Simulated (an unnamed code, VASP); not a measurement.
## Two plane-wave programs on HgTe

INCAR

```
SYSTEM = HgTe
PREC = Accurate
ENCUT = 520
EDIFF = 1E-6
ISMEAR = 0
SIGMA = 0.15
LREAL = .FALSE.
LASPH = .TRUE.
NELM = 100
ALGO = Normal
ISIF = 2
LWAVE = .FALSE.
LCHARG = .FALSE.
GGA = PS
NBANDS = 16
```

The input KPOINTS:

```
regular mesh
0
G
  14 14 14
  0 0 0
```

The input POSCAR:

```
HgTe
1.0
    0.0000000000      3.2235000000      3.2235000000
    3.2235000000      0.0000000000      3.2235000000
    3.2235000000      3.2235000000      0.0000000000
Hg Te
1 1
Direct
    0.0044776661      0.0044776661      0.0044776661
    0.7500000000      0.7500000000      0.7500000000
```

Input for the unnamed code:

```yaml
crystal:
  lattice:
    - [0.0, 3.2235, 3.2235]
    - [3.2235, 0.0, 3.2235]
    - [3.2235, 3.2235, 0.0]
  atoms:
    - { symbol: Hg, position: [0.0044776661, 0.0044776661, 0.0044776661] }
    - { symbol: Te, position: [0.75, 0.75, 0.75] }
basis:
  ecutwfc: 420
kpoints:
  mp_grid: { grid: [14, 14, 14] }
hamiltonian:
  xc: pbesol
scf:
  occupations: { method: gaussian, width: 0.15 }
output:
  forces: true
  stress: true
  eigenvalues: true
```

Change from the starting cell: all Hg atoms moved -0.050 Å, as atom 1 towards its neighbour atom 2 (Te) at 2.792 Å.

Alike in both runs: task single point; functional PBEsol; k mesh 14 × 14 × 14; occupations gaussian, width 0.15 eV; no spin polarisation.

|  | VASP | unnamed code |
| --- | --- | --- |
| version | VASP 6.6.1 | unnamed code |
| potentials or method | VASP PAW PBE potentials, release 64 (Hg, Te) | scalar-relativistic, plane waves, PAW |
| plane-wave cutoff (eV) | 520 | 420 |
| valence electrons in the cell | 18 | 36 |

VASP gave:

| Quantity | Value |
| --- | --- |
| gap on the k mesh at the Fermi level (eV) | none |
| pressure (GPa) | 1.5 |
| traceless stress, the component that is largest in VASP (GPa) | -0.38 |
| rms of the force components (eV/Å) | 0.103 |

Q: Which values does the unnamed code return?

A: gap on the k mesh at the Fermi level (eV): none; pressure (GPa): 1.4; traceless stress, the component that is largest in VASP (GPa): -0.37; rms of the force components (eV/Å): 0.100.

VASP's potentials were made for PBE, not for PBEsol. Atom by atom the forces differ by 0.003 eV/Å (rms over components). A gap of «none» marks a metal or a gap that the smearing closes. With one functional, cell and mesh, what is left measures potentials, basis and numerics. VASP's potentials hold 18 valence electrons a cell and the unnamed code's 36, so a difference there can come from the potentials and not from the codes.

Spin-orbit coupling is off throughout.

Time and hardware:

|  | unnamed code | VASP |
| --- | --- | --- |
| wall time | 40 s | not given |
| run on | 1 thread | 1 core |
| processor | Arm Neoverse V1 | AMD EPYC 9R45 (Zen 5) |
| launch command | `dft run input.yaml --threads 1 --pin off --max-ram 2560MiB --backend cpu --events-out ev --progress --plain --runs-dir out` | `mpirun -np 1 vasp_std > vasp.out` |

Each run was timed once on a shared host, so it is rough. A time includes anything else that the run computed. The unnamed code was a development build.
